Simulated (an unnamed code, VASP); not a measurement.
## One calculation of MnHg, two programs

The input POSCAR:

```
MnHg
1.0
    3.3630147702      0.0000000000      0.0000000000
    0.0000000000      3.3630147702      0.0000000000
    0.0000000000      0.0000000000      3.3630147702
Mn Hg
1 1
Direct
    0.5000000000      0.5000000000      0.5000000000
    0.0000000000      0.0000000000      0.0000000000
```

File INCAR.step1:

```
SYSTEM = MnHg
ALGO     = Normal         ! electronic algorithm
EDIFF    = 1E-4           ! SCF threshold, eV
ENCUT    = 520            ! plane-wave cutoff, eV
GGA      = PE             ! functional
ISMEAR   = 0              ! smearing method
ISPIN    = 2              ! spin polarisation
LASPH    = .True.         ! aspherical terms in the spheres
LCHARG   = .False.        ! write CHGCAR
LMAXMIX  = 4              ! l up to which the mixer works
LREAL    = .False.        ! projectors in reciprocal space
LWAVE    = .True.         ! write WAVECAR
MAGMOM   = 4.64 0         ! initial moments
NBANDS   = 24             ! bands
NELM     = 150            ! most SCF steps
PREC     = Accurate       ! precision mode
SIGMA    = 0.1            ! smearing width, eV
```

File INCAR.step2:

```
SYSTEM = MnHg
ALGO     = Normal         ! electronic algorithm
EDIFF    = 1E-6           ! SCF threshold, eV
ENCUT    = 520            ! plane-wave cutoff, eV
ISIF     = 2              ! what is computed and relaxed
ISMEAR   = 0              ! smearing method
ISPIN    = 2              ! spin polarisation
ISTART   = 1            
LASPH    = .True.         ! aspherical terms in the spheres
LCHARG   = .False.        ! write CHGCAR
LMAXMIX  = 4              ! l up to which the mixer works
LMIXTAU  = .True.       
LORBIT   = 11             ! projections on sites
LREAL    = .False.        ! projectors in reciprocal space
LWAVE    = .False.        ! write WAVECAR
MAGMOM   = 4.64 0         ! initial moments
METAGGA  = R2SCAN         ! meta-GGA
NBANDS   = 24             ! bands
NELM     = 150            ! most SCF steps
PREC     = Accurate       ! precision mode
SIGMA    = 0.1            ! smearing width, eV
```

The input KPOINTS:

```
k-points
0
Gamma
  12 12 12
  0 0 0
```

Input for the unnamed code:

```yaml
crystal:
  lattice:
    - [3.3630147702, 0.0, 0.0]
    - [0.0, 3.3630147702, 0.0]
    - [0.0, 0.0, 3.3630147702]
  atoms:
    - { symbol: Mn, position: [0.5, 0.5, 0.5], spin: 4.64 }
    - { symbol: Hg, position: [0.0, 0.0, 0.0] }
basis:
  ecutwfc: 500
kpoints:
  mp_grid: { grid: [12, 12, 12] }
hamiltonian:
  xc: r2scan
scf:
  occupations: { method: gaussian, width: 0.1 }
output:
  forces: true
  stress: true
  eigenvalues: true
  populations: true
magnetization:
  spin_polarized: true
```

Alike in both runs: task single point; functional r2SCAN; k mesh 12 × 12 × 12; occupations gaussian, width 0.1 eV; collinear spin.

```csv
,VASP,unnamed code
version,VASP 6.6.1,unnamed code
potentials or method,"VASP PAW PBE potentials, release 64 (Mn_pv, Hg)","scalar-relativistic, plane waves, PAW"
plane-wave cutoff (eV),520,500
valence electrons in the cell,25,35
```

|  | VASP | unnamed code | unnamed code less VASP |
| --- | --- | --- | --- |
| gap on the k mesh at the Fermi level (eV) | none | none | - |
| pressure (GPa) | -1.8 | -2.1 | -0.33 |
| net moment per atom (μB) | 2.12 | 2.12 | +0.001 |
| size of the moment on the site where the two differ most (μB) | 4.18 | 4.27 | +0.081 |

VASP's potentials were made for PBE, not for r2SCAN. Site moments also hang on the region over which each program counts them. A gap of «none» marks a metal or a gap that the smearing closes. VASP's potentials hold 25 valence electrons a cell and the unnamed code's 35, so a difference there can come from the potentials and not from the codes. The unnamed code's warnings: stability check not made.

Neither program's run includes spin-orbit coupling.

How long it took:

|  | unnamed code | VASP |
| --- | --- | --- |
| wall time | 36 s | not given |
| run on | 1 thread | 1 core |
| processor | Arm Neoverse V1 | Intel Xeon 8259CL |
| launch command | `dft run input.yaml --threads 1 --pin off --max-ram 2560MiB --backend cpu --events-out ev --progress --plain --runs-dir out` | `mpirun -np 1 vasp_std > vasp.out` |

Each run was timed once on a host shared with other jobs, which can slow it. A run may also have computed things that aren't shown. The unnamed code was a development build. These times show the scale of the cost.
